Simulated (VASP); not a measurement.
# Ga3BAs4 (P1) in VASP: further runs

Ga3BAs4 is run at these levels: PBEsol; tasks: single point.

Program: VASP 6.6.1. These are calculated values, not measurements. Logs are shortened: lines on timing, memory, paths and dates and some standing lists are left out, and cuts for length are marked.

## (1) The cell of the first run

The typed cell holds 64 atoms: a = 10.868 Å, b = 10.868 Å, c = 10.868 Å, α = 90.00°, β = 90.00°, γ = 90.00°.

## (2) Single point, PBEsol

Contents of INCAR:

```
SYSTEM = Ga3BAs4
PREC = Accurate
ENCUT = 560
EDIFF = 1E-6
ISMEAR = -1
SIGMA = 0.05
LREAL = Auto
LASPH = .True.
NELM = 120
ALGO = Normal
ISIF = 2
LWAVE = .False.
LCHARG = .False.
GGA = PS
ISYM = -1
NBANDS = 286
GGA_COMPAT = .False.
```

Contents of KPOINTS:

```
explicit points
1
Reciprocal
  0.25000000   0.25000000   0.25000000 1
```

Contents of POSCAR:

```
Ga3BAs4
1.0
   10.8678616554      0.0000000000      0.0000000000
    0.0000000000     10.8678616554      0.0000000000
    0.0000000000      0.0000000000     10.8678616554
Ga B As
24 8 32
Direct
    0.0066690000      0.9917980000      0.0093090000
    0.0072490000      0.9886990000      0.4953320000
    0.9970460000      0.5068080000      0.9979370000
    0.4946210000      0.9981480000      0.0064890000
    0.4932840000      0.9998400000      0.4947650000
    0.5045430000      0.5034560000      0.9984750000
    0.5012680000      0.5016770000      0.5017530000
    0.2567050000      0.2573200000      0.9980660000
    0.2526480000      0.2617030000      0.5032000000
    0.7470750000      0.2600810000      0.0028890000
    0.7513180000      0.2612300000      0.4959630000
    0.7578780000      0.7408710000      0.0047160000
    0.7599430000      0.7407300000      0.4968490000
    0.2523130000      0.9918160000      0.2502780000
    0.2508640000      0.9873330000      0.7476940000
    0.2486510000      0.5039240000      0.2537310000
    0.7501440000      0.9988940000      0.2504090000
    0.7475170000      0.0057420000      0.7533270000
    0.9970490000      0.2590720000      0.2562220000
    0.0016660000      0.2612540000      0.7462690000
    0.0048480000      0.7415550000      0.7465700000
    0.4993290000      0.2620570000      0.7524020000
    0.4933620000      0.7446760000      0.2493850000
    0.4903930000      0.7422750000      0.7510140000
    0.9996810000      0.5081050000      0.4978980000
    0.2396930000      0.7417650000      0.9992140000
    0.2398740000      0.7349200000      0.4964800000
    0.2424490000      0.5095470000      0.7452910000
    0.7521330000      0.4979460000      0.2522490000
    0.7555580000      0.5019980000      0.7395470000
    0.0079770000      0.7374200000      0.2512770000
    0.5054710000      0.2558180000      0.2480270000
    0.1264180000      0.1324930000      0.1286230000
    0.1270150000      0.1221920000      0.6227150000
    0.1246440000      0.6424400000      0.1236070000
    0.1309610000      0.6152920000      0.6110510000
    0.6119320000      0.1382530000      0.1359410000
    0.6199820000      0.1313160000      0.6219330000
    0.6398360000      0.6133390000      0.1435780000
    0.6390220000      0.6137390000      0.6362080000
    0.3912650000      0.3674810000      0.1382250000
    0.3625600000      0.3968020000      0.6429690000
    0.3588750000      0.8526180000      0.1064080000
    0.3557740000      0.8536050000      0.6026630000
    0.8644250000      0.3912030000      0.1384550000
    0.8777400000      0.4046980000      0.6193090000
    0.8921960000      0.8565000000      0.1446490000
    0.8761420000      0.8757850000      0.6280620000
    0.3883550000      0.1458570000      0.3618970000
    0.3765570000      0.1229660000      0.8710050000
    0.3635160000      0.6351810000      0.3908020000
    0.3446180000      0.6220200000      0.8782150000
    0.8779460000      0.1227460000      0.3781530000
    0.8800340000      0.1276630000      0.8823810000
    0.8903920000      0.6119120000      0.3641070000
    0.8623150000      0.6106970000      0.8560880000
    0.1107210000      0.3914270000      0.3913600000
    0.1383930000      0.3944310000      0.8637550000
    0.1254360000      0.8415200000      0.3748360000
    0.1352740000      0.8570930000      0.8876110000
    0.6245090000      0.3784470000      0.3526050000
    0.6433310000      0.3936430000      0.8566950000
    0.6239500000      0.8697260000      0.3750380000
    0.6242320000      0.8720020000      0.8809540000
```

Potentials or basis: VASP PAW PBE potentials, release 64 (Ga_d, B, As).

Launch:

```
> cat potpaw_PBE.64/Ga_d/POTCAR potpaw_PBE.64/B/POTCAR potpaw_PBE.64/As/POTCAR > POTCAR
> mpirun -np 1 vasp_std > vasp.out
```

OUTCAR:

```text
SYSTEM = Ga3BAs4
   PREC = Accurate
   ENCUT = 560
   EDIFF = 1E-6
   ISMEAR = -1
   LREAL = Auto
   LASPH = .True.
   NELM = 120
   ISIF = 2
   GGA = PS
   ISYM = -1

 ion  position               nearest neighbor table
   1  0.007  0.992  0.009-  33 2.39  60 2.42  47 2.42  54 2.44
   2  0.007  0.989  0.495-  48 2.37  34 2.39  53 2.39  59 2.43
   3  0.997  0.507  0.998-  56 2.41  35 2.44  58 2.44  45 2.45
   4  0.495  0.998  0.006-  50 2.38  64 2.39  43 2.42  37 2.43
   5  0.493  1.000  0.495-  63 2.39  38 2.42  49 2.43  44 2.48
   6  0.505  0.503  0.998-  41 2.45  62 2.46  39 2.46  52 2.53
[... 56 lines left out ...]
  63  0.624  0.870  0.375-  17 2.38   5 2.39  23 2.39  13 2.43
  64  0.624  0.872  0.881-   4 2.39  18 2.41  12 2.44  24 2.47

IMPORTANT INFORMATION: All symmetrisations will be switched off!
NOSYMM: (Re-)initialisation of all symmetry stuff for point group C_1.

----------------------------------------------------------------------------------------

                                     Primitive cell

  volume of cell :    1283.6077

  direct lattice vectors                    reciprocal lattice vectors
    10.867861655  0.000000000  0.000000000     0.092014421  0.000000000  0.000000000
     0.000000000 10.867861655  0.000000000     0.000000000  0.092014421  0.000000000
     0.000000000  0.000000000 10.867861655     0.000000000  0.000000000  0.092014421

  length of vectors
    10.867861655 10.867861655 10.867861655     0.092014421  0.092014421  0.092014421

  position of ions in fractional coordinates (direct lattice)
     0.006669000  0.991798000  0.009309000
     0.007249000  0.988699000  0.495332000
     0.997046000  0.506808000  0.997937000
     0.494621000  0.998148000  0.006489000
     0.493284000  0.999840000  0.494765000
     0.504543000  0.503456000  0.998475000
[... 56 lines left out ...]
     0.623950000  0.869726000  0.375038000
     0.624232000  0.872002000  0.880954000

  ion indices of the primitive-cell ions
   primitive index   ion index
                 1           1
                 2           2
                 3           3
                 4           4
                 5           5
                 6           6
[... 56 lines left out ...]
                63          63
                64          64

----------------------------------------------------------------------------------------

 KPOINTS: explicit points

Read explicit list of k-points.

 Found      1 k-points:

 Following reciprocal coordinates:
            Coordinates               Weight
  0.250000  0.250000  0.250000      1.000000
   k-points           NKPTS =      1   k-points in BZ     NKDIM =      1   number of bands    NBANDS=    286
   number of dos      NEDOS =    301   number of ions     NIONS =     64
   total plane-waves  NPLWV = 592704
   dimension x,y,z NGX =    84 NGY =   84 NGZ =   84
   dimension x,y,z NGXF=   168 NGYF=  168 NGZF=  168
   ions per type =              24   8  32
   NGX,Y,Z   is equivalent  to a cutoff of  12.85, 12.85, 12.85 a.u.
   NGXF,Y,Z  is equivalent  to a cutoff of  25.70, 25.70, 25.70 a.u.
 SYSTEM =  Ga3BAs4
   PREC   = accura    normal or accurate (medium, high low for compatibility)
   ISTART =      0    job   : 0-new  1-cont  2-samecut
   ICHARG =      2    charge: 1-file 2-atom 10-const
   ISPIN  =      1    spin polarized calculation?
   LNONCOLLINEAR =      F non collinear calculations
   LSORBIT =      F    spin-orbit coupling
   LASPH  =      T    aspherical Exc in radial PAW
   ENCUT  =  560.0 eV  41.16 Ry    6.42 a.u.  20.97 20.97 20.97*2*pi/ulx,y,z
   NELM   =    120;   NELMIN=  2; NELMDL= -5     # of ELM steps
   EDIFF  = 0.1E-05   stopping-criterion for ELM
   LREAL  =      T    real-space projection
   EDIFFG = 0.1E-04   stopping-criterion for IOM
   NSW    =      0    number of steps for IOM
   IBRION =     -1    ionic relax: 0-MD 1-quasi-New 2-CG
   NFREE  =      0    steps in history (QN), initial steepest desc. (CG)
   ISIF   =      2    stress and relaxation
   ISYM   =     -1    0-nonsym 1-usesym 2-fastsym
   POTIM  = 0.5000    time-step for ionic-motion
   TEBEG  =    0.0;   TEEND  =   0.0 temperature during run
   PSTRESS=    0.0 pullay stress
   NELECT =     496.0000    total number of electrons
   NUPDOWN=      -1.0000    fix difference up-down
   EMIN   =  10.00;   EMAX   =-10.00  energy-range for DOS
   EFERMI =   0.00;   METHOD = LEGACY
   ISMEAR =    -1;   SIGMA  =   0.05  broadening in eV -4-tet -1-fermi 0-gaus
   EFERMI_NEDOS =   21; number of points for ismear=-14 and -15
   IALGO  =     38    algorithm
   IMIX   =      4    mixing-type and parameters
     AMIX     =   0.40;   BMIX     =  1.00
     AMIX_MAG =   1.60;   BMIX_MAG =  1.00
  volume/ion in A,a.u.               =      20.06       135.35
  Fermi-wavevector in a.u.,A,eV,Ry     =   1.192407  2.253323 19.345242  1.421835
  Thomas-Fermi vector in A             =   2.328446
   LORBIT       =      0    0 simple, 1 ext, 2 COOP (PROOUT), +10 PAW based schemes
   GGA     = PS    functional components
   LHFCALC =     F    Hartree Fock is set to
   AEXX    =    0.0000 exact exchange contribution
   IVDW    =     0    specifies the selected vdW correction
   LEPSILON=     F    determine dielectric tensor
   LRPA    =     F    only Hartree local field effects (RPA)
 non-spin polarized calculation
  energy-cutoff  :      560.00
  volume of cell :     1283.61
 maximum number of plane-waves:     38664
 NGX is ok and might be reduce to    84

 number of electron     496.0000010 magnetization

 Free energy of the ion-electron system (eV)
  ---------------------------------------------------
  ext. energy  EPLUGINS =         0.00000000
  ---------------------------------------------------
  free energy    TOTEN  =      -309.86324102 eV

  energy without entropy =     -309.86322796  energy(sigma->0) =     -309.86323449

 E-fermi :   4.8158     XC(G=0): -10.0410

 val. band max:        4.1836095049   @ k =   0.2500   0.2500   0.2500
 cond. band min:       5.4287004143   @ k =   0.2500   0.2500   0.2500
 fundamental gap:      1.2450909094
 Fermi energy:         4.8158215651

 k-point     1 :       0.2500    0.2500    0.2500
  band No.  band energies     occupation
      1     -10.6372      2.00000
      2     -10.6125      2.00000
      3     -10.6056      2.00000
      4     -10.6045      2.00000
      5     -10.6001      2.00000
      6     -10.5979      2.00000
[... 252 lines left out ...]
    259       6.4033      0.00000
    260       6.4620      0.00000
 [bands above 260 left out]

------------------------ aborting loop because EDIFF is reached ----------------------------------------

  FORCE on cell =-STRESS in cart. coord.  units (eV):
  Direction    XX          YY          ZZ          XY          YZ          ZX
  --------------------------------------------------------------------------------------
  -------------------------------------------------------------------------------------
  Total        1.0590188      3.6689731      0.7290961     -8.1634226     -6.6207600     -7.2455720
  in kB        1.3218493      4.5795501      0.9100453    -10.1894457     -8.2639204     -9.0438001
  external PRESSURE =       2.2704816 kB  Pullay stress =       0.0000000 kB

 VOLUME and BASIS-vectors are now :
 -----------------------------------------------------------------------------
  energy-cutoff  :      560.00
  volume of cell :     1283.61
      direct lattice vectors                 reciprocal lattice vectors
    10.867861655  0.000000000  0.000000000     0.092014421  0.000000000  0.000000000
     0.000000000 10.867861655  0.000000000     0.000000000  0.092014421  0.000000000
     0.000000000  0.000000000 10.867861655     0.000000000  0.000000000  0.092014421

 POSITION                                       TOTAL-FORCE (eV/Angst)
 -----------------------------------------------------------------------------------
      0.07248     10.77872      0.10117        -0.000597     -0.003191      0.004087
      0.07878     10.74504      5.38320         0.000663     -0.011653      0.002633
     10.83576      5.50792     10.84544         0.018008      0.007346     -0.002742
      5.37547     10.84773      0.07052         0.014761     -0.001089     -0.000186
      5.36094     10.86612      5.37704        -0.003211     -0.005848     -0.000468
      5.48330      5.47149     10.85129        -0.002429     -0.008784     -0.008817
[... 56 lines left out ...]
      6.78100      9.45206      4.07586        -0.011086      0.004594      0.001314
      6.78407      9.47680      9.57409        -0.012653      0.005784     -0.002527
 -----------------------------------------------------------------------------------
    total drift:                                0.014473      0.006862      0.051145

  FREE ENERGIE OF THE ION-ELECTRON SYSTEM (eV)
  ---------------------------------------------------
  free  energy   TOTEN  =      -309.8632410163 eV

  energy  without entropy=     -309.8632279643  energy(sigma->0) =     -309.86323449
```

Wall time 20 min (1 thread of Intel Xeon Platinum 8488C (Sapphire Rapids), shared host); peak memory 1.2 GiB.

Results:

- Free energy: -309.8632 eV
- Pressure: 0.2 GPa
- Largest force: 0.065 eV/Å
- Band gap on the k mesh: 1.25 eV

Forces on the atoms (eV/Å):
```
Ga  -0.001 -0.003  0.004
Ga   0.001 -0.012  0.003
Ga   0.018  0.007 -0.003
Ga   0.015 -0.001  0.000
Ga  -0.003 -0.006  0.000
Ga  -0.002 -0.009 -0.009
Ga   0.013 -0.004 -0.001
Ga  -0.002  0.005 -0.002
Ga  -0.004 -0.007  0.003
Ga   0.008  0.002 -0.015
Ga   0.003 -0.004  0.004
Ga  -0.006  0.015 -0.002
Ga   0.008 -0.009 -0.003
Ga  -0.001 -0.011 -0.003
Ga   0.010 -0.004  0.004
Ga   0.000  0.003 -0.002
Ga  -0.001  0.008 -0.006
Ga   0.006  0.001 -0.003
Ga  -0.013  0.002  0.002
Ga  -0.002  0.011 -0.004
Ga   0.013 -0.005 -0.006
Ga  -0.003 -0.005  0.013
Ga  -0.001  0.011  0.002
Ga   0.002  0.011  0.000
B   -0.009  0.012  0.019
B   -0.003 -0.015  0.017
B   -0.019  0.011 -0.004
B   -0.003  0.025 -0.012
B    0.007  0.005  0.016
B    0.000 -0.006 -0.013
B   -0.003 -0.011  0.014
B   -0.004 -0.002  0.019
As   0.011 -0.013  0.002
As  -0.002 -0.002 -0.002
As   0.004 -0.020 -0.007
As  -0.013  0.001  0.015
As   0.023 -0.028 -0.022
As  -0.014  0.008  0.011
As  -0.031  0.003  0.010
As  -0.021  0.030 -0.024
As   0.000  0.033 -0.019
As   0.015 -0.024 -0.023
As   0.008  0.026  0.005
As   0.000  0.026  0.025
As   0.031 -0.019 -0.022
As  -0.018 -0.022  0.003
As  -0.009  0.003 -0.009
As   0.006  0.008  0.022
As   0.006 -0.036 -0.006
As  -0.001 -0.008 -0.011
As   0.045 -0.034 -0.032
As  -0.004  0.008 -0.008
As  -0.001  0.003  0.009
As  -0.017 -0.011  0.001
As  -0.005  0.007  0.006
As   0.008  0.031  0.020
As   0.020 -0.030 -0.007
As   0.002 -0.029  0.019
As  -0.017  0.032  0.005
As  -0.022  0.021 -0.013
As  -0.009  0.019  0.011
As   0.003 -0.012  0.009
As  -0.011  0.005  0.001
As  -0.013  0.006 -0.003
```

Stress tensor (GPa, compression positive):
```
 0.13 -1.02 -0.90
-1.02  0.46 -0.83
-0.90 -0.83  0.09
```

Levels at points of the mesh, in eV from the valence-band top:
```tsv
k point	band 246	band 247	band 248	band 249	band 250	band 251
(0.25, 0.25, 0.25)	-0.39	-0.04	0.00	1.25	1.49	1.55
```

Caveat: the PAW data sets were made with another functional, which shifts forces and pressure a little; a shifted mesh leaves out Γ, where band edges can lie. A k mesh can miss the band edges.

## (3) Single point, PBEsol

INCAR is that of step 2.

KPOINTS is that of step 2.

Changes to POSCAR since step 2:

```diff
@@ -2,5 +2,5 @@
 1.0
-   10.8678616554      0.0000000000      0.0000000000
-    0.0000000000     10.8678616554      0.0000000000
-    0.0000000000      0.0000000000     10.8678616554
+   10.8678616711      0.0000000000      0.0000000000
+    0.0000000000     10.8678616711      0.0000000000
+    0.0000000000      0.0000000000     10.8678616711
 Ga B As
@@ -23,3 +23,3 @@
     0.2508640000      0.9873330000      0.7476940000
-    0.2486510000      0.5039240000      0.2537310000
+    0.2486520000      0.5039240000      0.2537310000
     0.7501440000      0.9988940000      0.2504090000
```

Potentials or basis: VASP PAW PBE potentials, release 64 (Ga_d, B, As).

Launch:

```
> cat potpaw_PBE.64/Ga_d/POTCAR potpaw_PBE.64/B/POTCAR potpaw_PBE.64/As/POTCAR > POTCAR
> mpirun -np 1 vasp_std > vasp.out
```

Run time: 17 min. Hardware: 1 thread of Intel Xeon Platinum 8488C (Sapphire Rapids), shared host; peak memory 1.2 GiB.

Results (log left out):

* Free energy: -309.8632 eV
* Pressure: 0.2 GPa
* Largest force: 0.065 eV/Å
* Band gap on the k mesh: 1.25 eV

Forces in eV/Å, atoms in the order of the input:
```
Ga  -0.001 -0.003  0.004
Ga   0.001 -0.012  0.003
Ga   0.018  0.007 -0.003
Ga   0.015 -0.001  0.000
Ga  -0.003 -0.006  0.000
Ga  -0.002 -0.009 -0.009
Ga   0.013 -0.004 -0.001
Ga  -0.002  0.005 -0.002
Ga  -0.004 -0.007  0.003
Ga   0.008  0.002 -0.015
Ga   0.003 -0.004  0.004
Ga  -0.006  0.015 -0.002
Ga   0.008 -0.009 -0.003
Ga  -0.001 -0.011 -0.003
Ga   0.010 -0.004  0.004
Ga   0.000  0.003 -0.002
Ga  -0.001  0.008 -0.007
Ga   0.006  0.001 -0.003
Ga  -0.013  0.002  0.002
Ga  -0.002  0.011 -0.004
Ga   0.013 -0.005 -0.006
Ga  -0.003 -0.005  0.013
Ga  -0.001  0.011  0.002
Ga   0.002  0.011  0.000
B   -0.009  0.012  0.019
B   -0.003 -0.015  0.017
B   -0.019  0.011 -0.004
B   -0.003  0.025 -0.012
B    0.007  0.005  0.016
B    0.000 -0.006 -0.013
B   -0.003 -0.011  0.014
B   -0.004 -0.002  0.019
As   0.011 -0.013  0.002
As  -0.002 -0.002 -0.002
As   0.004 -0.020 -0.007
As  -0.013  0.001  0.015
As   0.023 -0.028 -0.022
As  -0.014  0.008  0.011
As  -0.031  0.003  0.010
As  -0.021  0.030 -0.024
As   0.000  0.033 -0.019
As   0.016 -0.024 -0.023
As   0.008  0.026  0.005
As   0.000  0.026  0.025
As   0.031 -0.019 -0.022
As  -0.018 -0.022  0.003
As  -0.009  0.003 -0.009
As   0.006  0.008  0.022
As   0.006 -0.036 -0.006
As  -0.001 -0.008 -0.011
As   0.045 -0.034 -0.032
As  -0.004  0.008 -0.008
As  -0.001  0.003  0.009
As  -0.017 -0.011  0.001
As  -0.005  0.007  0.006
As   0.008  0.031  0.020
As   0.020 -0.030 -0.007
As   0.002 -0.029  0.019
As  -0.017  0.032  0.005
As  -0.022  0.021 -0.013
As  -0.009  0.019  0.011
As   0.003 -0.012  0.009
As  -0.011  0.005  0.001
As  -0.013  0.006 -0.003
```

Stress tensor (GPa, compression positive):
```
 0.13 -1.02 -0.90
-1.02  0.46 -0.83
-0.90 -0.83  0.09
```

Levels at points of the mesh, in eV from the valence-band top:
```tsv
k point	band 244	band 245	band 246	band 247	band 248	band 249	band 250	band 251	band 252	band 253
(0.25, 0.25, 0.25)	-0.57	-0.50	-0.39	-0.04	0.00	1.25	1.49	1.55	1.62	1.75
```

Caveat: the PAW data sets were made with another functional, which shifts forces and pressure a little; a shifted mesh leaves out Γ, where band edges can lie. A k mesh can miss the band edges.
